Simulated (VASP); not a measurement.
Set up this calculation in VASP 6.6.1, as the native input.

```
Task                   : single point
Functional             : PBE
Potentials or basis    : VASP PAW PBE potentials, release 64 (Y_sv, Pd, Cl)
Cutoff                 : 520 eV
k mesh                 : 10 × 10 × 4
Occupations            : gaussian, width 0.1 eV
Spin                   : collinear spin
Starting moments       : [0.0, 1.02, 0.0, 0.0, 0.0, 0.0, 0.22] μB
Dipole correction      : no
Further INCAR settings : ALGO = Normal; EDIFF = 1e-06; NBANDS = 41
```

The structure of YPdCl5 lies in POSCAR:

```
YPdCl5
1.0
    4.3502720191      0.0000000000      0.0000000000
    0.0000000000      4.3502720191      0.0000000000
    0.0000000000      0.0000000000      9.4498080834
Y Pd Cl
1 1 5
Direct
    0.0000000000      0.0000000000      0.5000000000
    0.5000000000      0.5000000000      0.0000000000
    0.5000000000      0.0000000000      0.6754279698
    0.0000000000      0.5000000000      0.6754279698
    0.5000000000      0.0000000000      0.3245720302
    0.0000000000      0.5000000000      0.3245720302
    0.0000000000      0.0000000000      0.0000000000
```

The input as run:

INCAR

```
SYSTEM = YPdCl5
ALGO = Normal ; EDIFF = 1E-6
ENCUT = 520 ; GGA = PE
ISIF = 2 ; ISMEAR = 0
ISPIN = 2 ; KPAR = 4
LASPH = .True. ; LCHARG = .False.
LMAXMIX = 4 ; LORBIT = 11
LREAL = .False. ; LWAVE = .False.
MAGMOM = 0 1.02 0 0 0 0 0.22 ; NBANDS = 41
NELM = 150 ; PREC = Accurate
SIGMA = 0.1
```

KPOINTS

```
k-points
0
Gamma
  10 10 4
  0 0 0
```

Potentials or basis: VASP PAW PBE potentials, release 64 (Y_sv, Pd, Cl).

Run with:

```bash
$ cat potpaw_PBE.64/Y_sv/POTCAR potpaw_PBE.64/Pd/POTCAR potpaw_PBE.64/Cl/POTCAR > POTCAR
$ mpirun -np 4 vasp_std > vasp.out
```

It gave:

* Pressure: -0.1 GPa
* Net moment: 1.25 μB per cell
* Site moments: Y -0.00; Pd +0.93; Cl +0.01, +0.17 (each value once) μB
* Valence electrons inside the program's atomic spheres: Y 9.40; Pd 8.66; Cl 5.12, 5.01 (each value once)

It took 2.3 min on 4 MPI ranks on Intel(R) Xeon(R) 6975P-C (Granite Rapids), with other jobs on the host, peak memory 0.8 GiB a rank.
